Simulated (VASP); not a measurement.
A run of VASP 6.6.1:

File POSCAR:

```
VOs
1.0
    2.9767953443      0.0000000000      0.0000000000
   -1.4883976721      2.5779803900      0.0000000000
    0.0000000000      0.0000000000      4.5868140766
V Os
1 1
Direct
    0.6666666667      0.3333333333      0.0000000000
    0.0000000000      0.0000000000      0.5000000000
```

The input INCAR.step1:

```
PREC = Accurate ; ENCUT = 660
ISMEAR = -1 ; SIGMA = 0.08
LREAL = F ; LASPH = T
NELM = 120 ; NBANDS = 18
GGA = PE ; ALGO = Normal
EDIFF = 1E-5 ; LWAVE = T
LCHARG = F ; GGA_COMPAT = F
```

Contents of INCAR.step2:

```
PREC = Accurate ; ENCUT = 660
EDIFF = 1E-6 ; ISMEAR = -1
SIGMA = 0.08 ; LREAL = F
LASPH = T ; NELM = 120
ALGO = Normal ; ISIF = 2
LWAVE = F ; LCHARG = F
METAGGA = R2SCAN ; LMIXTAU = T
NBANDS = 18 ; ISTART = 1
GGA_COMPAT = F
```

Contents of KPOINTS:

```
Automatic mesh
0
Gamma
  12 12 7
```

Potentials or basis: VASP PAW PBE potentials, release 64 (V_sv, Os).

Command:

```bash
$ cat potpaw_PBE.64/V_sv/POTCAR potpaw_PBE.64/Os/POTCAR > POTCAR
$ cp INCAR.step1 INCAR
$ mpirun -np 1 vasp_std > vasp.out
$ cp INCAR.step2 INCAR
$ mpirun -np 1 vasp_std > vasp.out
```

Hardware: 1 thread of Intel(R) Xeon(R) Processor (Emerald Rapids), with other jobs on the host.

**Question.** Estimate the wall time of this run.

**Answer.** Wall time 5.6 min on 1 thread of Intel(R) Xeon(R) Processor (Emerald Rapids) (shared host), peak memory 0.23 GiB. Counts: k points 76.
